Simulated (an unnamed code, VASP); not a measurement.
**GaH: VASP beside the unnamed code**

```
CELL_PARAMETERS angstrom
2.80749 0.00000 0.00000
-1.40374 2.43136 0.00000
0.00000 0.00000 3.46867
ATOMIC_POSITIONS crystal
Ga 0.00000 0.00000 0.00000
H 0.00000 0.00000 0.50000
```

Alike in both runs: task single point; functional PBE; k mesh 6 × 6 × 6; occupations gaussian, width 0.1 eV; no spin polarisation.

```csv
,VASP,unnamed code
version,VASP 6.6.1,unnamed code
potentials or method,"VASP PAW PBE potentials, release 64 (Ga_d, H)","scalar-relativistic, plane waves, PAW"
plane-wave cutoff (eV),500,420
valence electrons in the cell,14,14
```

```tsv
	VASP	unnamed code	unnamed code less VASP
gap on the k mesh at the Fermi level (eV)	none	none	-
pressure (GPa)	0.4	0.4	+0.04
traceless stress, the component that is largest in VASP (GPa)	2.83	2.79	-0.039
```

A gap of «none» marks a metal or a gap that the smearing closes.

The k mesh is coarse, so the values compare programs but aren't converged.

How long it took:

- unnamed code: 0.74 s of wall time on 1 thread of an Arm Neoverse V1, started by `dft run input.yaml --threads 1 --pin off --max-ram 2560MiB --backend cpu --events-out ev --progress --plain --runs-dir out`.

Each run was timed once on a host shared with other jobs, which can slow it. A run may also have computed things that aren't shown. The unnamed code was a development build. These times show the scale of the cost.
